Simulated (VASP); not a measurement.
## Ag: single point with PBE

The system is Ag.

```
Ag
1.0
     0.00000    2.07398    2.07398
     2.07398    0.00000    2.07398
     2.07398    2.07398    0.00000
Ag
1
Direct
  0.00000 0.00000 0.00000
```

```
Program                : VASP 6.6.1
Task                   : single point
Functional             : PBE
Potentials or basis    : VASP PAW PBE potentials, release 64 (Ag)
Cutoff                 : 500 eV
k mesh                 : 20 × 20 × 20
Occupations            : gaussian, width 0.3 eV
Spin                   : no spin polarisation
Dipole correction      : no
Further INCAR settings : ALGO = Normal; EDIFF = 1e-06; NBANDS = 12
```

The pressure is -0.1 GPa and the band gap on the k mesh is zero (an odd number of electrons rules out a gap without spin polarisation).

Levels at points of the mesh, in eV from the Fermi level:
| k point | band 2 | band 3 | band 4 | band 5 | band 6 | band 7 | band 8 | band 9 | band 10 | band 11 |
| --- | --- | --- | --- | --- | --- | --- | --- | --- | --- | --- |
| (0.00, 0.00, 0.00) | -4.67 | -4.67 | -4.67 | -3.72 | -3.72 | 15.90 | 19.21 | 19.21 | 19.21 | 23.91 |
| (0.50, 0.00, 0.00) | -4.69 | -4.69 | -2.98 | -2.98 | -0.30 | 3.34 | 15.12 | 17.38 | 17.38 | 22.19 |
| (0.50, 0.50, 0.00) | -6.05 | -3.01 | -2.79 | -2.79 | 1.62 | 6.37 | 10.41 | 10.41 | 16.63 | 16.65 |

It took 40 s on 1 thread of Intel Xeon 8481C, on a shared host, peak memory 0.18 GiB.

Caveat: so wide a smearing shifts energies and pressures.
